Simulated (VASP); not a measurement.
Sb, 4 atoms in the cell. The structure is trigonal, space group P-3m1 (No. 164). Conventional cell: a = 4.252 Å, b = 4.252 Å, c = 9.706 Å, α = 90.00°, β = 90.00°, γ = 120.00°. Sb (site symmetry 3m) has 3 Sb at 2.92 Å within 3.8 Å. Sb (site symmetry 3m) has 6 Sb at 2.92 to 3.48 Å within 3.8 Å. 

| Item | Value |
| --- | --- |
| Program | VASP 6.6.1 |
| Task | single point |
| Functional | PBE |
| Potentials or basis | VASP PAW PBE potentials, release 64 (Sb) |
| Cutoff | 520 eV |
| k mesh | 12 × 12 × 6 |
| Occupations | gaussian, width 0.1 eV |
| Spin | no spin polarisation |
| Dipole correction | no |
| k mesh for the DOS | 18 × 18 × 9 |
| Occupations for the DOS | tetrahedron |
| Further INCAR settings | ALGO = Fast; EDIFF = 1e-07; NBANDS = 18 |

Potentials or basis: VASP PAW PBE potentials, release 64 (Sb).

Run with:

```sh
$ cat potpaw_PBE.64/Sb/POTCAR > POTCAR
$ cp INCAR.step1 INCAR
$ cp KPOINTS.step1 KPOINTS
$ mpirun -np 1 vasp_std > vasp.out
$ cp INCAR.step2 INCAR
$ cp KPOINTS.step2 KPOINTS
$ mpirun -np 1 vasp_std > vasp.out
```

Hardware: 1 thread of AMD EPYC 9755 128-Core Processor, on a shared host.

**Question.** How long does it take, and how much memory?

**Answer.** It took 18 min on 1 thread of AMD EPYC 9755 128-Core Processor, with other jobs on the host, peak memory 0.65 GiB. Counts: k points 293.
